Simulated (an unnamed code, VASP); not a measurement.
# C in VASP and in the unnamed code

The input POSCAR:

```
C
1.0
    1.3954940286     -4.4267937464      0.0000000000
    1.3954940286      4.4267937464      0.0000000000
    0.0000000000      0.0000000000      3.6932107827
C
4
Direct
    0.0980000000      0.9020000000      0.9100000000
    0.5980000000      0.4020000000      0.5900000000
    0.9020000000      0.0980000000      0.0900000000
    0.4020000000      0.5980000000      0.4100000000
```

File INCAR.step1:

```
PREC = Accurate ; ENCUT = 600
ISMEAR = 0 ; SIGMA = 0.1
LREAL = False ; LASPH = True
NELM = 100 ; GGA = PE
ALGO = Normal ; EDIFF = 1E-4
LWAVE = True ; LCHARG = False
```

Contents of INCAR.step2:

```
PREC = Accurate ; ENCUT = 600
EDIFF = 1E-6 ; ISMEAR = 0
SIGMA = 0.1 ; LREAL = False
LASPH = True ; NELM = 100
ALGO = Normal ; ISIF = 3
LWAVE = False ; LCHARG = False
METAGGA = R2SCAN ; LMIXTAU = True
IBRION = 2 ; NSW = 90
EDIFFG = -0.04 ; ISTART = 1
```

File KPOINTS:

```
regular mesh
0
Gamma
  6 6 6
```

Input for the unnamed code:

```yaml
crystal:
  lattice:
    - [1.3954940286, -4.4267937464, 0.0]
    - [1.3954940286, 4.4267937464, 0.0]
    - [0.0, 0.0, 3.6932107827]
  atoms:
    - { symbol: C, position: [0.098, 0.902, 0.91] }
    - { symbol: C, position: [0.598, 0.402, 0.59] }
    - { symbol: C, position: [0.902, 0.098, 0.09] }
    - { symbol: C, position: [0.402, 0.598, 0.41] }
basis:
  ecutwfc: 500
kpoints:
  mp_grid: { grid: [6, 6, 6] }
hamiltonian:
  xc: r2scan
scf:
  occupations: { method: gaussian, width: 0.1 }
  lower_state_search: "off"
output:
  forces: true
  stress: true
  eigenvalues: true
relax:
  adjacent_minimum: "off"
  f_tol: 0.04
  max_steps: 70
  cell: { stress_tol: 0.4 }
```

Alike in both runs: task relaxation of cell and atoms; functional r2SCAN; k mesh 6 × 6 × 6; occupations gaussian, width 0.1 eV; no spin polarisation.

|  | VASP | unnamed code |
| --- | --- | --- |
| version | VASP 6.6.1 | unnamed code |
| potentials or method | VASP PAW PBE potentials, release 64 (C), cutoff 600 eV | scalar-relativistic, plane waves, PAW |
| valence electrons in the cell | 16 | 16 |

|  | VASP | unnamed code | unnamed code less VASP |
| --- | --- | --- | --- |
| gap on the k mesh at the Fermi level, each at its own relaxed structure (eV) | 0.20 | 0.18 | -0.017 |
| relaxed volume (Å³/atom) | 9.05 | 9.18 | +0.131 |
| relaxed cell length with the largest relative difference (Å) | 3.672 | 3.721 | +0.0496 |

VASP's potentials were made for PBE, not for r2SCAN.

Noted on VASP's run: the volume moved by over 15 %.
